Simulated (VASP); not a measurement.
A run of VASP 6.6.1:

Contents of INCAR:

```
SYSTEM = TiO2
PREC = Accurate
ENCUT = 600
EDIFF = 1E-6
ISMEAR = 0
SIGMA = 0.02
LREAL = .FALSE.
LASPH = .TRUE.
NELM = 120
ALGO = Normal
ISIF = 2
LWAVE = .FALSE.
LCHARG = .TRUE.
GGA = PE
LELF = .TRUE.
LVHAR = .TRUE.
NBANDS = 33
GGA_COMPAT = .FALSE.
```

Contents of KPOINTS:

```
Automatic mesh
0
G
  10 10 10
  0 0 0
```

POSCAR

```
TiO2
1.0
   -1.8837487340      1.8837487340      4.6352503788
    1.8837487340     -1.8837487340      4.6352503788
    1.8837487340      1.8837487340     -4.6352503788
Ti O
2 4
Direct
    0.0000000000      0.0000000000      0.0000000000
    0.7500000000      0.2500000000      0.5000000000
    0.2122218196      0.2122218196      0.0000000000
    0.9622218196      0.4622218196      0.5000000000
    0.5377781804      0.0377781804      0.5000000000
    0.7877781804      0.7877781804      0.0000000000
```

Potentials or basis: VASP PAW PBE potentials, release 64 (Ti_sv, O).

Command:

```bash
$ cat potpaw_PBE.64/Ti_sv/POTCAR potpaw_PBE.64/O/POTCAR > POTCAR
$ mpirun -np 1 vasp_std > vasp.out
```

Hardware: 1 thread of Oxide Virtual Turin-like Processor, with other jobs on the host.

Task: How long does it take, and how much memory?

Result: Run time: 13 min on 1 thread of Oxide Virtual Turin-like Processor (shared host), peak memory 0.42 GiB. Counts: scf iterations 16, k points 102.
